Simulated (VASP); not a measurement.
Wanted: the native input for a VASP 6.6.1 run.

* Task: relaxation of cell and atoms
* Functional: PBE
* Potentials or basis: VASP PAW PBE potentials, release 64 (Ga_d, B, As)
* Cutoff: 600 eV
* k mesh: 6 × 6 × 4
* Occupations: gaussian, width 0.1 eV
* Spin: no spin polarisation
* Dipole correction: no
* Further INCAR settings: ALGO = Normal; EDIFF = 1e-07; IBRION = 2; EDIFFG = -0.04; NSW = 90; ISIF = 3

The structure of Ga3B2As lies in POSCAR:

```
Ga3B2As
1.0
    5.3268653600      0.0000000000      0.0000000000
   -2.6634326800      4.6132007300      0.0000000000
    0.0000000000      0.0000000000      4.0463546500
Ga B As
3 2 1
Direct
    0.5000000000      0.5000000000      0.5000000000
    0.5000000000      0.0000000000      0.5000000000
    0.0000000000      0.5000000000      0.5000000000
    0.6666666700      0.3333333300      0.0000000000
    0.3333333300      0.6666666700      0.0000000000
    0.0000000000      0.0000000000      0.0000000000
```

The cell was generated, and may not be a known phase.

The input as run:

INCAR

```
PREC     = Accurate       # precision mode
ENCUT    = 600            # plane-wave cutoff, eV
EDIFF    = 1E-7           # SCF threshold, eV
ISMEAR   = 0              # smearing method
SIGMA    = 0.1            # smearing width, eV
LREAL    = False          # projectors in reciprocal space
LASPH    = True           # aspherical terms in the spheres
NELM     = 100            # most SCF steps
ALGO     = Normal         # electronic algorithm
ISIF     = 3              # what is computed and relaxed
LWAVE    = False          # write WAVECAR
LCHARG   = False          # write CHGCAR
GGA      = PE             # functional
IBRION   = 2              # ionic algorithm
NSW      = 90             # ionic steps
EDIFFG   = -0.04          # ionic threshold
```

KPOINTS

```
regular mesh
0
Gamma
  6 6 4
```

Potentials or basis: VASP PAW PBE potentials, release 64 (Ga_d, B, As).

The run is started by

```sh
$ cat potpaw_PBE.64/Ga_d/POTCAR potpaw_PBE.64/B/POTCAR potpaw_PBE.64/As/POTCAR > POTCAR
$ mpirun -np 1 vasp_std > vasp.out
```

Results of the run:

* Relaxed volume: 15.49 Å³/atom
* Relaxed cell: a = 5.968 Å, b = 5.968 Å, c = 3.014 Å, α = 90.00°, β = 90.00°, γ = 120.00°
* Space group after relaxing (to 0.1 Å): P6/mmm (No. 191)
* Energy gained by relaxing: 351.6 meV/atom
* Ionic steps: 15
* Pressure after relaxing: -0.1 GPa
* Band gap on the k mesh: zero (bands 25 and 26 overlap by 2.53 eV)

Caveat: the k points lie up to 0.52 Å⁻¹ apart in the final cell, too coarse for converged energies and pressures of a metal; a cell axis changed by over 15 % at a fixed basis, so the end point is rough.

It took 15 min on 1 thread of Intel(R) Xeon(R) Platinum 8488C (Sapphire Rapids) (shared host), peak memory 0.31 GiB.
